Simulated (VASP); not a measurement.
Set up this calculation in VASP 6.6.1, as the native input.

```
Task                   : single point
Functional             : r2SCAN
Potentials or basis    : VASP PAW PBE potentials, release 64 (Ti_sv, O)
Cutoff                 : 520 eV
k mesh                 : 1 × 1 × 1
Occupations            : gaussian, width 0.1 eV
Spin                   : no spin polarisation
Dipole correction      : no
Further INCAR settings : ALGO = Normal; EDIFF = 1e-07; NBANDS = 26
```

The system is TiO.

```
CELL_PARAMETERS angstrom
2.85147 -0.01867 0.02528
-1.44190 2.50072 -0.01402
0.04936 -0.00310 5.63667
ATOMIC_POSITIONS crystal
Ti 0.36304 0.67074 0.25687
Ti 0.68647 0.33455 0.72170
O 0.01988 0.06817 0.99151
O 0.05800 0.02437 0.49667
```

The input as run:

POSCAR

```
TiO
1.0
    2.8514707066     -0.0186689576      0.0252839089
   -1.4419031449      2.5007213170     -0.0140188111
    0.0493645122     -0.0031040501      5.6366670166
Ti O
2 2
Direct
    0.3630438548      0.6707408381      0.2568738809
    0.6864664936      0.3345497843      0.7217019283
    0.0198768609      0.0681682329     -0.0084931828
    0.0579966001      0.0243690062      0.4966656685
```

INCAR.step1

```
SYSTEM = TiO
  PREC = Accurate
  ENCUT = 520
  ISMEAR = 0
  SIGMA = 0.1
  LREAL = .False.
  LASPH = .True.
  NELM = 100
  NBANDS = 26
  GGA = PE
  ALGO = Normal
  EDIFF = 1E-4
  LWAVE = .True.
  LCHARG = .False.
```

INCAR.step2

```
SYSTEM = TiO
  PREC = Accurate
  ENCUT = 520
  EDIFF = 1E-7
  ISMEAR = 0
  SIGMA = 0.1
  LREAL = .False.
  LASPH = .True.
  NELM = 100
  ALGO = Normal
  ISIF = 2
  LWAVE = .False.
  LCHARG = .False.
  METAGGA = R2SCAN
  LMIXTAU = .True.
  NBANDS = 26
  ISTART = 1
```

KPOINTS

```
regular mesh
0
Gamma
  1 1 1
  0 0 0
```

Potentials or basis: VASP PAW PBE potentials, release 64 (Ti_sv, O).

Run with:

```bash
$ cat potpaw_PBE.64/Ti_sv/POTCAR potpaw_PBE.64/O/POTCAR > POTCAR
$ cp INCAR.step1 INCAR
$ mpirun -np 1 vasp_gam > vasp.out
$ cp INCAR.step2 INCAR
$ mpirun -np 1 vasp_gam > vasp.out
```

It gave:

| Quantity | Value |
| --- | --- |
| Pressure | 47.2 GPa |
| Largest force | 3.727 eV/Å |
| Band gap on the k mesh | 0.58 eV |

Caveat: the k points lie up to 2.55 Å⁻¹ apart; the PAW data sets were made with another functional, which shifts forces and pressure a little.

It took 19 s on 1 thread of Intel(R) Xeon(R) 6975P-C (Granite Rapids), with other jobs on the host, peak memory 0.16 GiB.
